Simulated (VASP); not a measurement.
# Ta4C3 (Cm) in VASP: notebook, part 2 of 2

VASP 6.6.1. Earlier steps stand in the parts before.

### 3 Single point, PBEsol (the part above a cut slid along it)

Input file INCAR:

```
PREC = Accurate
ENCUT = 700
EDIFF = 1E-6
ISMEAR = 0
SIGMA = 0.15
LREAL = F
LASPH = T
NELM = 120
ALGO = Normal
ISIF = 2
LWAVE = F
LCHARG = F
GGA = PS
NBANDS = 41
GGA_COMPAT = F
```

Input file KPOINTS:

```
regular mesh
0
Gamma
  14 14 4
```

Input file POSCAR:

```
Ta4C3
1.0
   -3.1032734570      0.0000000000      0.0000000000
   -1.5516367285     -2.6875136487      0.0000000000
   -0.7758183643     -0.4479189414     10.1645109918
Ta C
4 3
Direct
    0.2786888969      0.2786888969      0.1893666186
    0.1531441998      0.1531441998      0.9426348013
   -0.1394340481     -0.1394340481      0.6981042887
    0.5681762811      0.5681762811      0.4524423133
    0.2140782474      0.2140782474      0.5770305159
    0.9673664624      0.9673664624      0.0573012258
   -0.0768950444     -0.0768950444      0.3228702664
```

Potentials or basis: VASP PAW PBE potentials, release 64 (Ta_sv_GW, C).

Run with:

```
$ cat potpaw_PBE.64/Ta_sv_GW/POTCAR potpaw_PBE.64/C/POTCAR > POTCAR
$ mpirun -np 1 vasp_std > vasp.out
```

OUTCAR:

```text
PREC = Accurate
   ENCUT = 700
   EDIFF = 1E-6
   ISMEAR = 0
   LREAL = F
   LASPH = T
   NELM = 120
   ISIF = 2
   GGA = PS

 ion  position               nearest neighbor table
   1  0.279  0.279  0.189-   6 2.24   6 2.24   6 2.24   7 2.25   7 2.25   7 2.25   2 2.66   4 3.22
                             4 3.22   4 3.22
   2  0.153  0.153  0.943-   6 1.47   6 2.64   6 2.64   1 2.66   3 3.06   3 3.06   3 3.06
   3  0.861  0.861  0.698-   5 2.17   5 2.17   5 2.17   2 3.06   2 3.06   2 3.06   4 3.07   4 3.07
                             4 3.07
   4  0.568  0.568  0.452-   5 2.19   5 2.19   5 2.19   7 2.22   7 2.22   7 2.22   3 3.07   3 3.07
                             3 3.07   1 3.22   1 3.22   1 3.22
   5  0.214  0.214  0.577-   3 2.17   3 2.17   3 2.17   4 2.19   4 2.19   4 2.19
   6  0.967  0.967  0.057-   2 1.47   1 2.24   1 2.24   1 2.24   2 2.64   2 2.64
   7  0.923  0.923  0.323-   4 2.22   4 2.22   4 2.22   1 2.25   1 2.25   1 2.25

  LATTYP: Found a base centered monoclinic cell.
 ALAT       =     5.3750272973
 B/A-ratio  =     0.5773502692
 C/A-ratio  =     1.8983924922
 COS(beta)  =    -0.0877935766

  Lattice vectors:

 A1 = (   3.1032734570,   0.0000000000,   0.0000000000)
 A2 = (   1.5516367285,   2.6875136487,   0.0000000000)
 A3 = (  -0.7758183643,  -0.4479189414,  10.1645109918)

Analysis of symmetry for initial positions (statically):
=====================================================================
 Subroutine PRICEL returns:
 Original cell was already a primitive cell.

 Routine SETGRP: Setting up the symmetry group for a
 base centered monoclinic supercell.

 Subroutine GETGRP returns: Found  2 space group operations
 (whereof  2 operations were pure point group operations)
 out of a pool of  4 trial point group operations.

The static configuration has the point symmetry C_1h.

Analysis of symmetry for dynamics (positions and initial velocities):
=====================================================================
 Subroutine PRICEL returns:
 Original cell was already a primitive cell.
[... 142 lines left out ...]
   LORBIT       =      0    0 simple, 1 ext, 2 COOP (PROOUT), +10 PAW based schemes
   GGA     = PS    functional components
   LHFCALC =     F    Hartree Fock is set to
   AEXX    =    0.0000 exact exchange contribution
   IVDW    =     0    specifies the selected vdW correction
   LEPSILON=     F    determine dielectric tensor
   LRPA    =     F    only Hartree local field effects (RPA)
 non-spin polarized calculation
 Gauss-broadening in eV      SIGMA  =   0.15
  energy-cutoff  :      700.00
  volume of cell :       84.77
 maximum number of plane-waves:      3599
   NGX = 13   NGY = 13   NGZ = 43

 number of electron      64.0000000 magnetization

 Free energy of the ion-electron system (eV)
  ---------------------------------------------------
  ext. energy  EPLUGINS =         0.00000000
  ---------------------------------------------------
  free energy    TOTEN  =       -85.34961122 eV

  energy without entropy =      -85.32123558  energy(sigma->0) =      -85.33542340

 E-fermi :  11.5005     XC(G=0): -13.4407

 val. band max:       11.4988245191   @ k =  -0.2857   0.2857   0.5000
 cond. band min:      11.5023292625   @ k =   0.1429   0.0000   0.0000
 fundamental gap:      0.0035047435
 Fermi energy:        11.5005314305

 k-point     1 :       0.0000    0.0000    0.0000
  band No.  band energies     occupation
      1     -56.9784      2.00000
      2     -56.6440      2.00000
      3     -56.3723      2.00000
      4     -55.8630      2.00000
      5     -23.9888      2.00000
      6     -23.6583      2.00000
[... 1045 lines left out ...]
     40      14.9182      0.00000
     41      15.6214      0.00000

 [... further k-points ...]

------------------------ aborting loop because EDIFF is reached ----------------------------------------

  FORCE on cell =-STRESS in cart. coord.  units (eV):
  Direction    XX          YY          ZZ          XY          YZ          ZX
  --------------------------------------------------------------------------------------
  -------------------------------------------------------------------------------------
  Total       12.9386962      4.1733192     34.2184485      7.5910392     10.3769874     17.9734670
  in kB      244.5366085     78.8742006    646.7161121    143.4678536    196.1212510    339.6919279
  external PRESSURE =     323.3756404 kB  Pullay stress =       0.0000000 kB

 VOLUME and BASIS-vectors are now :
 -----------------------------------------------------------------------------
  energy-cutoff  :      700.00
  volume of cell :       84.77
      direct lattice vectors                 reciprocal lattice vectors
    -3.103273457  0.000000000  0.000000000    -0.322240374  0.186045567 -0.016396919
    -1.551636728 -2.687513649  0.000000000     0.000000000 -0.372091134 -0.016396919
    -0.775818364 -0.447918941 10.164510992     0.000000000  0.000000000  0.098381516

 POSITION                                       TOTAL-FORCE (eV/Angst)
 -----------------------------------------------------------------------------------
     -1.44419     -0.83380      1.92482        -0.656365     -0.378953      3.572188
     -1.44419     -0.83380      9.58142       -16.893416     -9.753418    -27.656031
     -4.54746     -2.62548      7.09589         0.052375      0.030239     -0.006279
     -2.99582     -1.72964      4.59885         0.034950      0.020178     -0.380475
     -1.44419     -0.83380      5.86523        -0.077816     -0.044927      0.298341
     -4.54746     -2.62548      0.58244        17.767422     10.258026     24.462527
     -4.54746     -2.62548      3.28182        -0.227151     -0.131145     -0.290271
 -----------------------------------------------------------------------------------
    total drift:                               -0.000476     -0.000275     -0.000700

  FREE ENERGIE OF THE ION-ELECTRON SYSTEM (eV)
  ---------------------------------------------------
  free  energy   TOTEN  =       -85.3496112218 eV

  energy  without entropy=      -85.3212355829  energy(sigma->0) =      -85.33542340
```

stdout:

```text
POSCAR found type information on POSCAR TaC
 POSCAR found :  2 types and       7 ions
 scaLAPACK will be used
 -----------------------------------------------------------------------------
|                                                                             |
|                                                                             |
|     You enforced a specific xc type in the INCAR file but a different       |
|     I HOPE YOU KNOW WHAT YOU ARE DOING!                                     |
|                                                                             |
 -----------------------------------------------------------------------------

 LDA part: xc-table for (Slater+PW92), standard interpolation
 POSCAR, INCAR and KPOINTS ok, starting setup
 FFT: planning ... GRIDC
 FFT: planning ... GRID_SOFT
 FFT: planning ... GRID
 WAVECAR not read
 entering main loop
```

Run time: 24 min. Hardware: 1 thread of Intel Xeon Platinum 8488C (Sapphire Rapids), shared host; peak memory 0.94 GiB.

Results:

* Free energy: -85.3496 eV
* Pressure: 32.3 GPa
* Largest force: 33.843 eV/Å
* Band gap on the k mesh: zero (bands 32 and 33 overlap by 0.53 eV)

Forces in eV/Å, atoms in the order of the input:
```
Ta   -0.656  -0.379   3.572
Ta  -16.893  -9.753 -27.656
Ta    0.052   0.030  -0.006
Ta    0.035   0.020  -0.380
C    -0.078  -0.045   0.298
C    17.767  10.258  24.463
C    -0.227  -0.131  -0.290
```

Caveat: the cell differs from its parent crystal (the part above a cut slid along it); atoms lie so close that the PAW spheres overlap strongly, which falsifies energies and pressures; the stress differs along the axes, from 8 to 65 GPa; the PAW data sets were made with another functional, which shifts forces and pressure a little; spin-orbit coupling is left out, which moves the levels of the heavy elements.
